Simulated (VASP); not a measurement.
# HC64 (a cell with a defect) in VASP: single point with PBEsol

Aim: the single point of HC64 (a cell with a defect) with PBEsol.

Everything below comes from runs of VASP 6.6.1. Logs are shortened: lines on timing, memory, paths and dates and some standing lists are left out, and cuts for length are marked.

### 1 The cell of the first run

The cell holds a defect, 65 atoms: a = 7.108 Å, b = 7.108 Å, c = 7.108 Å, α = 90.00°, β = 90.00°, γ = 90.00°.

### 2 Single point, PBEsol

File INCAR:

```
ALGO     = Normal         # electronic algorithm
EDIFF    = 1E-6           # SCF threshold, eV
ENCUT    = 520            # plane-wave cutoff, eV
GGA      = PS             # functional
GGA_COMPAT= False        
ISIF     = 2              # what is computed and relaxed
ISMEAR   = -1             # smearing method
ISYM     = 0            
LASPH    = True           # aspherical terms in the spheres
LCHARG   = False          # write CHGCAR
LREAL    = Auto         
LWAVE    = False          # write WAVECAR
NBANDS   = 166            # bands
NELECT   = 258.0        
NELM     = 120            # most SCF steps
PREC     = Accurate       # precision mode
SIGMA    = 0.05           # smearing width, eV
```

File KPOINTS:

```
Automatic mesh
0
Gamma
  1 1 1
  0.25 0.25 0.25
```

File POSCAR:

```
HC64
1.0
    7.1076060000      0.0000000000      0.0000000000
    0.0000000000      7.1076060000      0.0000000000
    0.0000000000      0.0000000000      7.1076060000
C H
64 1
Direct
    0.0003700000      0.0002400000      0.0002100000
    0.0002800000      0.0001500000      0.4991700000
    0.0003100000      0.5003900000      0.9991800000
    0.0002000000      0.5001500000      0.4999300000
    0.5005200000      0.0001800000      0.9991800000
    0.5002800000      0.0000700000      0.4999300000
    0.5002200000      0.5000800000      0.9956100000
    0.4998200000      0.4996900000      0.5037700000
    0.1253400000      0.1252200000      0.1251800000
    0.1256100000      0.1254700000      0.6248700000
    0.1244300000      0.6257700000      0.1251600000
    0.1253000000      0.6261300000      0.6246700000
    0.6258900000      0.1243000000      0.1251600000
    0.6262700000      0.1251800000      0.6246700000
    0.6219800000      0.6218400000      0.1281900000
    0.6254000000      0.6252700000      0.6257100000
    0.2494400000      0.2493100000      0.9987000000
    0.2503700000      0.2502200000      0.4999200000
    0.2503700000      0.7505200000      0.9996300000
    0.2468100000      0.7519700000      0.5013600000
    0.7506500000      0.2502400000      0.9996300000
    0.7521000000      0.2466700000      0.5013600000
    0.7521100000      0.7519700000      0.9960600000
    0.7498400000      0.7497200000      0.4991000000
    0.3755600000      0.3754100000      0.1248100000
    0.3754900000      0.3753600000      0.6267200000
    0.3754900000      0.8773400000      0.1247500000
    0.3751900000      0.8754300000      0.6248200000
    0.8774800000      0.3753600000      0.1247500000
    0.8755700000      0.3750600000      0.6248200000
    0.8755600000      0.8754300000      0.1244600000
    0.8753300000      0.8752000000      0.6246000000
    0.2499300000      0.0002000000      0.2497900000
    0.2509400000      0.0002400000      0.7496300000
    0.2463700000      0.5001100000      0.2494800000
    0.2499300000      0.5003900000      0.7495600000
    0.7506700000      0.0000600000      0.2495500000
    0.7499000000      0.0001500000      0.7495500000
    0.7545300000      0.4996600000      0.2490700000
    0.7506700000      0.5001500000      0.7494500000
    0.3759100000      0.1243200000      0.3751500000
    0.3759100000      0.1252000000      0.8746000000
    0.3788600000      0.6219100000      0.3713100000
    0.3759100000      0.6257500000      0.8737000000
    0.8754100000      0.1251600000      0.3755300000
    0.8756000000      0.1254900000      0.8748800000
    0.8764600000      0.6252600000      0.3746700000
    0.8754000000      0.6261500000      0.8745600000
    0.0003200000      0.2497900000      0.2497900000
    0.0003700000      0.2508200000      0.7496300000
    0.0001800000      0.7505300000      0.2495500000
    0.0003000000      0.7497700000      0.7495500000
    0.5002400000      0.2462300000      0.2494800000
    0.5005200000      0.2498000000      0.7495600000
    0.4997900000      0.7543900000      0.2490700000
    0.5003000000      0.7505300000      0.7494500000
    0.1244400000      0.3757700000      0.3751500000
    0.1253400000      0.3757800000      0.8746000000
    0.1253000000      0.8752700000      0.3755300000
    0.1256100000      0.8754600000      0.8748800000
    0.6220400000      0.3787400000      0.3712900000
    0.6258800000      0.3757800000      0.8737000000
    0.6254000000      0.8763300000      0.3746700000
    0.6262700000      0.8752700000      0.8745600000
    0.5047300000      0.5045900000      0.2539000000
```

Potentials or basis: VASP PAW PBE potentials, release 64 (C, H).

Run with:

```
$ cat potpaw_PBE.64/C/POTCAR potpaw_PBE.64/H/POTCAR > POTCAR
$ mpirun -np 1 vasp_std > vasp.out
```

OUTCAR:

```text
EDIFF = 1E-6
   ENCUT = 520
   GGA = PS
   ISIF = 2
   ISMEAR = -1
   ISYM = 0
   LASPH = True
   LREAL = Auto
   NELECT = 258.0
   NELM = 120
   PREC = Accurate

 ion  position               nearest neighbor table
   1  0.000  0.000  0.000-  31 1.53   9 1.54  60 1.54  46 1.54
   2  0.000  0.000  0.499-  45 1.53  59 1.53  32 1.54  10 1.54
   3  0.000  0.500  0.999-  29 1.53  58 1.54  48 1.54  11 1.54
   4  0.000  0.500  0.500-  57 1.53  47 1.54  30 1.54  12 1.54
   5  0.501  0.000  0.999-  27 1.53  42 1.54  64 1.54  13 1.54
   6  0.500  0.000  0.500-  41 1.53  63 1.54  28 1.54  14 1.54
   7  0.500  0.500  0.996-  62 1.53  44 1.53  15 1.54  25 1.55
   8  0.500  0.500  0.504-  26 1.52  16 1.53  43 1.54  61 1.54
   9  0.125  0.125  0.125-  49 1.54  33 1.54  17 1.54   1 1.54
  10  0.126  0.125  0.625-  18 1.54  34 1.54  50 1.54   2 1.54
  11  0.124  0.626  0.125-  35 1.53  51 1.53   3 1.54  19 1.54
  12  0.125  0.626  0.625-  20 1.52  52 1.53  36 1.54   4 1.54
  13  0.626  0.124  0.125-  53 1.53  37 1.53   5 1.54  21 1.54
  14  0.626  0.125  0.625-  22 1.52  38 1.53  54 1.54   6 1.54
  15  0.622  0.622  0.128-  65 1.48  39 1.54  55 1.54   7 1.54  23 1.61
  16  0.625  0.625  0.626-   8 1.53  56 1.54  40 1.54  24 1.54
  17  0.249  0.249  0.999-  58 1.54   9 1.54  42 1.54  25 1.55
  18  0.250  0.250  0.500-  10 1.54  41 1.54  57 1.54  26 1.55
  19  0.250  0.751  1.000-  60 1.54  11 1.54  44 1.54  27 1.55
  20  0.247  0.752  0.501-  59 1.52  12 1.52  28 1.54  43 1.61
  21  0.751  0.250  1.000-  46 1.54  13 1.54  62 1.54  29 1.55
[... 41 lines left out ...]
  63  0.625  0.876  0.375-  55 1.53   6 1.54  37 1.54  24 1.54
  64  0.626  0.875  0.875-  23 1.52  38 1.53   5 1.54  56 1.54
  65  0.505  0.505  0.254-  15 1.48

IMPORTANT INFORMATION: All symmetrisations will be switched off!
NOSYMM: (Re-)initialisation of all symmetry stuff for point group C_1.

----------------------------------------------------------------------------------------

                                     Primitive cell

  volume of cell :     359.0625

  direct lattice vectors                    reciprocal lattice vectors
     7.107606000  0.000000000  0.000000000     0.140694349  0.000000000  0.000000000
     0.000000000  7.107606000  0.000000000     0.000000000  0.140694349  0.000000000
     0.000000000  0.000000000  7.107606000     0.000000000  0.000000000  0.140694349

  length of vectors
     7.107606000  7.107606000  7.107606000     0.140694349  0.140694349  0.140694349

  position of ions in fractional coordinates (direct lattice)
     0.000370000  0.000240000  0.000210000
     0.000280000  0.000150000  0.499170000
     0.000310000  0.500390000  0.999180000
     0.000200000  0.500150000  0.499930000
     0.500520000  0.000180000  0.999180000
     0.500280000  0.000070000  0.499930000
[... 57 lines left out ...]
     0.626270000  0.875270000  0.874560000
     0.504730000  0.504590000  0.253900000

  ion indices of the primitive-cell ions
   primitive index   ion index
                 1           1
                 2           2
                 3           3
                 4           4
                 5           5
                 6           6
[... 57 lines left out ...]
                64          64
                65          65

----------------------------------------------------------------------------------------

 KPOINTS: Automatic mesh

Automatic generation of k-mesh.
 Grid dimensions read from file:
 generate k-points for:    1    1    1

 Generating k-lattice:

  Cartesian coordinates                     Fractional coordinates (reciprocal lattice)
     0.140694349  0.000000000  0.000000000     1.000000000  0.000000000  0.000000000
     0.000000000  0.140694349  0.000000000     0.000000000  1.000000000  0.000000000
     0.000000000  0.000000000  0.140694349     0.000000000  0.000000000  1.000000000

  Length of vectors
     0.140694349  0.140694349  0.140694349

  Shift w.r.t. Gamma in fractional coordinates (k-lattice)
     0.250000000  0.250000000  0.250000000

 Subroutine IBZKPT returns following result:
 ===========================================

 Found      4 irreducible k-points:

 Following reciprocal coordinates:
            Coordinates               Weight
  0.250000  0.250000  0.250000      2.000000
 -0.250000  0.250000  0.250000      2.000000
 -0.250000 -0.250000  0.250000      2.000000
  0.250000 -0.250000  0.250000      2.000000
   k-points           NKPTS =      4   k-points in BZ     NKDIM =      4   number of bands    NBANDS=    166
   number of dos      NEDOS =    301   number of ions     NIONS =     65
   total plane-waves  NPLWV = 157464
   dimension x,y,z NGX =    54 NGY =   54 NGZ =   54
   dimension x,y,z NGXF=   108 NGYF=  108 NGZF=  108
   ions per type =              64   1
   NGX,Y,Z   is equivalent  to a cutoff of  12.63, 12.63, 12.63 a.u.
   NGXF,Y,Z  is equivalent  to a cutoff of  25.26, 25.26, 25.26 a.u.
 SYSTEM =  unknown system
   PREC   = accura    normal or accurate (medium, high low for compatibility)
   ISTART =      0    job   : 0-new  1-cont  2-samecut
   ICHARG =      2    charge: 1-file 2-atom 10-const
   ISPIN  =      1    spin polarized calculation?
   LNONCOLLINEAR =      F non collinear calculations
   LSORBIT =      F    spin-orbit coupling
   LASPH  =      T    aspherical Exc in radial PAW
   ENCUT  =  520.0 eV  38.22 Ry    6.18 a.u.  13.22 13.22 13.22*2*pi/ulx,y,z
   NELM   =    120;   NELMIN=  2; NELMDL= -5     # of ELM steps
   EDIFF  = 0.1E-05   stopping-criterion for ELM
   LREAL  =      T    real-space projection
   EDIFFG = 0.1E-04   stopping-criterion for IOM
   NSW    =      0    number of steps for IOM
   IBRION =     -1    ionic relax: 0-MD 1-quasi-New 2-CG
   NFREE  =      0    steps in history (QN), initial steepest desc. (CG)
   ISIF   =      2    stress and relaxation
   ISYM   =      0    0-nonsym 1-usesym 2-fastsym
   POTIM  = 0.5000    time-step for ionic-motion
   TEBEG  =    0.0;   TEEND  =   0.0 temperature during run
   PSTRESS=    0.0 pullay stress
   NELECT =     258.0000    total number of electrons
   NUPDOWN=      -1.0000    fix difference up-down
   EMIN   =  10.00;   EMAX   =-10.00  energy-range for DOS
   EFERMI =   0.00;   METHOD = LEGACY
   ISMEAR =    -1;   SIGMA  =   0.05  broadening in eV -4-tet -1-fermi 0-gaus
   EFERMI_NEDOS =   21; number of points for ismear=-14 and -15
   IALGO  =     38    algorithm
   IMIX   =      4    mixing-type and parameters
     AMIX     =   0.40;   BMIX     =  1.00
     AMIX_MAG =   1.60;   BMIX_MAG =  1.00
  volume/ion in A,a.u.               =       5.52        37.28
  Fermi-wavevector in a.u.,A,eV,Ry     =   1.466306  2.770917 29.253266  2.150054
  Thomas-Fermi vector in A             =   2.582060
   LORBIT       =      0    0 simple, 1 ext, 2 COOP (PROOUT), +10 PAW based schemes
   GGA     = PS    functional components
   LHFCALC =     F    Hartree Fock is set to
   AEXX    =    0.0000 exact exchange contribution
   IVDW    =     0    specifies the selected vdW correction
   LEPSILON=     F    determine dielectric tensor
   LRPA    =     F    only Hartree local field effects (RPA)
 non-spin polarized calculation
  energy-cutoff  :      520.00
  volume of cell :      359.06
 maximum number of plane-waves:      9651
 NGX is ok and might be reduce to    54

 number of electron     258.0000007 magnetization

 Free energy of the ion-electron system (eV)
  ---------------------------------------------------
  ext. energy  EPLUGINS =         0.00000000
  ---------------------------------------------------
  free energy    TOTEN  =      -600.22697585 eV

  energy without entropy =     -600.22697570  energy(sigma->0) =     -600.22697578

 E-fermi :  13.8225     XC(G=0): -13.5345

 val. band max:       12.9815419720   @ k =  -0.2500  -0.2500   0.2500
 cond. band min:      14.6964872387   @ k =   0.2500   0.2500   0.2500
 fundamental gap:      1.7149452667
 Fermi energy:        13.8224596573

 k-point     1 :       0.2500    0.2500    0.2500
  band No.  band energies     occupation
      1     -11.4068      2.00000
      2     -10.3088      2.00000
      3     -10.2248      2.00000
      4     -10.2246      2.00000
      5      -9.1754      2.00000
      6      -9.0877      2.00000
[... 133 lines left out ...]
    140      16.3025      0.00000
    141      16.6104      0.00000

 k-point     2 :      -0.2500    0.2500    0.2500
  band No.  band energies     occupation
      1     -11.4070      2.00000
      2     -10.2986      2.00000
      3     -10.2351      2.00000
      4     -10.2245      2.00000
      5      -9.1667      2.00000
      6      -9.0995      2.00000
[... 133 lines left out ...]
    140      16.3126      0.00000
    141      16.6145      0.00000

 k-point     3 :      -0.2500   -0.2500    0.2500
  band No.  band energies     occupation
      1     -11.4070      2.00000
      2     -10.2984      2.00000
      3     -10.2352      2.00000
      4     -10.2247      2.00000
      5      -9.1665      2.00000
      6      -9.0996      2.00000
[... 133 lines left out ...]
    140      16.3131      0.00000
    141      16.6143      0.00000

 k-point     4 :       0.2500   -0.2500    0.2500
  band No.  band energies     occupation
      1     -11.4070      2.00000
      2     -10.2986      2.00000
      3     -10.2351      2.00000
      4     -10.2245      2.00000
      5      -9.1667      2.00000
      6      -9.0996      2.00000
[... 133 lines left out ...]
    140      16.3126      0.00000
    141      16.6145      0.00000
 [bands above 141 left out]

------------------------ aborting loop because EDIFF is reached ----------------------------------------

  FORCE on cell =-STRESS in cart. coord.  units (eV):
  Direction    XX          YY          ZZ          XY          YZ          ZX
  --------------------------------------------------------------------------------------
  -------------------------------------------------------------------------------------
  Total       26.8191827     26.8290507     26.8106599     -0.6274259     -0.6369184     -0.6274516
  in kB      119.6702190    119.7142509    119.6321893     -2.7996451     -2.8420017     -2.7997596
  external PRESSURE =     119.6722197 kB  Pullay stress =       0.0000000 kB

 VOLUME and BASIS-vectors are now :
 -----------------------------------------------------------------------------
  energy-cutoff  :      520.00
  volume of cell :      359.06
      direct lattice vectors                 reciprocal lattice vectors
     7.107606000  0.000000000  0.000000000     0.140694349  0.000000000  0.000000000
     0.000000000  7.107606000  0.000000000     0.000000000  0.140694349  0.000000000
     0.000000000  0.000000000  7.107606000     0.000000000  0.000000000  0.140694349

 POSITION                                       TOTAL-FORCE (eV/Angst)
 -----------------------------------------------------------------------------------
      0.00263      0.00171      0.00149         0.075762      0.076791      0.051276
      0.00199      0.00107      3.54790         0.040182      0.039067      0.057518
      0.00220      3.55657      7.10178         0.077498      0.125880      0.078456
      0.00142      3.55487      3.55331         0.022148      0.100751      0.068869
      3.55750      0.00128      7.10178         0.123367      0.074422      0.079865
      3.55579      0.00050      3.55331         0.104431      0.020403      0.068931
[... 57 lines left out ...]
      4.45128      6.22107      6.21603        -0.182591      0.021804     -0.112853
      3.58742      3.58643      1.80462        -0.223330     -0.224525     -0.224515
 -----------------------------------------------------------------------------------
    total drift:                               -0.027751     -0.022322      0.037504

  FREE ENERGIE OF THE ION-ELECTRON SYSTEM (eV)
  ---------------------------------------------------
  free  energy   TOTEN  =      -600.2269758524 eV

  energy  without entropy=     -600.2269756999  energy(sigma->0) =     -600.22697578
```

Wall time 7.9 min (1 thread of Intel Xeon 8481C, shared host); peak memory 0.45 GiB.

What came out:

| Item | Value |
| --- | --- |
| Free energy | -600.2270 eV |
| Largest force | 0.506 eV/Å |

Forces in eV/Å, atoms in the order of the input:
```
C    0.076  0.077  0.051
C    0.040  0.039  0.058
C    0.077  0.126  0.078
C    0.022  0.101  0.069
C    0.123  0.074  0.080
C    0.104  0.020  0.069
C   -0.072 -0.073  0.176
C    0.181  0.180  0.236
C   -0.003 -0.004 -0.149
C   -0.056 -0.054 -0.058
C   -0.076 -0.111 -0.152
C   -0.111 -0.177  0.023
C   -0.106 -0.078 -0.154
C   -0.181 -0.116  0.023
C    0.013  0.016 -0.192
C   -0.122 -0.126  0.012
C   -0.149 -0.151 -0.145
C    0.073  0.077  0.032
C    0.072  0.038  0.074
C    0.478  0.108  0.113
C    0.038  0.073  0.074
C    0.110  0.481  0.115
C    0.114  0.116  0.470
C    0.132  0.126  0.137
C    0.128  0.137  0.122
C   -0.056 -0.057 -0.177
C   -0.051 -0.180 -0.062
C   -0.169 -0.101 -0.105
C   -0.181 -0.051 -0.061
C   -0.103 -0.170 -0.106
C   -0.098 -0.098 -0.183
C   -0.054 -0.055 -0.062
C    0.067  0.076  0.125
C    0.060  0.076  0.080
C    0.177 -0.076 -0.071
C    0.067  0.125  0.083
C    0.072  0.018  0.093
C    0.051  0.042  0.039
C    0.242  0.188  0.192
C    0.074  0.097  0.017
C   -0.147 -0.091 -0.101
C   -0.149 -0.002 -0.004
C   -0.199  0.017  0.007
C   -0.157 -0.108 -0.082
C    0.025 -0.117 -0.176
C   -0.063 -0.060 -0.058
C    0.016 -0.126 -0.121
C    0.022 -0.185 -0.115
C    0.074  0.072  0.128
C    0.080  0.058  0.079
C    0.020  0.075  0.095
C    0.034  0.049  0.038
C   -0.076  0.179 -0.070
C    0.123  0.067  0.080
C    0.190  0.241  0.193
C    0.090  0.074  0.017
C   -0.085 -0.149 -0.101
C   -0.005 -0.149 -0.005
C   -0.118  0.027 -0.177
C   -0.056 -0.059 -0.059
C    0.015 -0.201  0.009
C   -0.105 -0.159 -0.081
C   -0.130  0.017 -0.125
C   -0.183  0.022 -0.113
H   -0.223 -0.225 -0.225
```

Caveat: the cell carries a net charge on a neutralising background, which shifts energy and pressure; the cell is charged against a uniform background, so pressure and absolute levels hang on convention; the PAW data sets were made with another functional, which shifts forces and pressure a little.
